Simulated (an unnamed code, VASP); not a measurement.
LaAl2N3: VASP beside the unnamed code

The input INCAR:

```
SYSTEM = LaAl2N3
ALGO = Normal
EDIFF = 1E-7
ENCUT = 520
GGA = PE
ISIF = 2
ISMEAR = -1
LASPH = .True.
LCHARG = .False.
LREAL = .False.
LWAVE = .False.
NBANDS = 25
NELM = 80
PREC = Accurate
SIGMA = 0.02
```

Contents of KPOINTS:

```
k-points
0
Gamma
  8 8 8
  0 0 0
```

POSCAR

```
LaAl2N3
1.0
   -1.7024221437      1.7024221437      6.3055934584
    1.7024221437     -1.7024221437      6.3055934584
    1.7024221437      1.7024221437     -6.3055934584
La N Al
1 3 2
Direct
    0.0000000000      0.0000000000      0.0000000000
    0.8164603309      0.8164603309      0.0000000000
    0.1835396691      0.1835396691      0.0000000000
    0.5000000000      0.5000000000      0.0000000000
    0.3283974154      0.3283974154      0.0000000000
    0.6716025846      0.6716025846      0.0000000000
```

Input for the unnamed code:

```yaml
crystal:
  lattice:
    - [-1.7024221437, 1.7024221437, 6.3055934584]
    - [1.7024221437, -1.7024221437, 6.3055934584]
    - [1.7024221437, 1.7024221437, -6.3055934584]
  atoms:
    - { symbol: La, position: [0.0, 0.0, 0.0] }
    - { symbol: "N", position: [0.8164603309, 0.8164603309, 0.0] }
    - { symbol: Al, position: [0.3283974154, 0.3283974154, 0.0] }
    - { symbol: "N", position: [0.1835396691, 0.1835396691, 0.0] }
    - { symbol: Al, position: [0.6716025846, 0.6716025846, 0.0] }
    - { symbol: "N", position: [0.5, 0.5, 0.0] }
kpoints:
  mp_grid: { grid: [8, 8, 8] }
hamiltonian:
  xc: pbe
scf:
  occupations: { method: fermi_dirac, width: 0.02 }
  n_extra_bands: 5
output:
  forces: true
  stress: true
  eigenvalues: true
```

Alike in both runs: task single point; functional PBE; k mesh 8 × 8 × 8; occupations fermi-dirac, width 0.02 eV; no spin polarisation.

|  | VASP | unnamed code |
| --- | --- | --- |
| version | VASP 6.6.1 | unnamed code |
| potentials or method | VASP PAW PBE potentials, release 64 (La, N, Al) | plane waves, PAW |
| plane-wave cutoff (eV) | 520 | 420 |
| valence electrons in the cell | 32 | 32 |

|  | VASP | unnamed code | unnamed code less VASP |
| --- | --- | --- | --- |
| pressure (GPa) | 10.8 | 11.1 | +0.21 |
| rms of the force components (eV/Å) | 0.171 | 0.163 | -0.0076 |

Neither program's run includes spin-orbit coupling.

Cost of the runs:

|  | VASP | unnamed code |
| --- | --- | --- |
| wall time | not given | 2.5 s |
| run on | 1 core | 2 threads |
| processor | AMD EPYC 9R45 (Zen 5) | Arm Neoverse V2 |
| launch command | `mpirun -np 1 vasp_std > vasp.out` | `dft run input.yaml --threads 2 --pin off --max-ram 3686MiB --backend cpu --events-out ev --progress --plain --runs-dir out` |

Each time is that of a single run on a host shared with other jobs, which can slow it. A run may also have computed things that aren't shown. The unnamed code was a development build. These times show the scale of the cost.
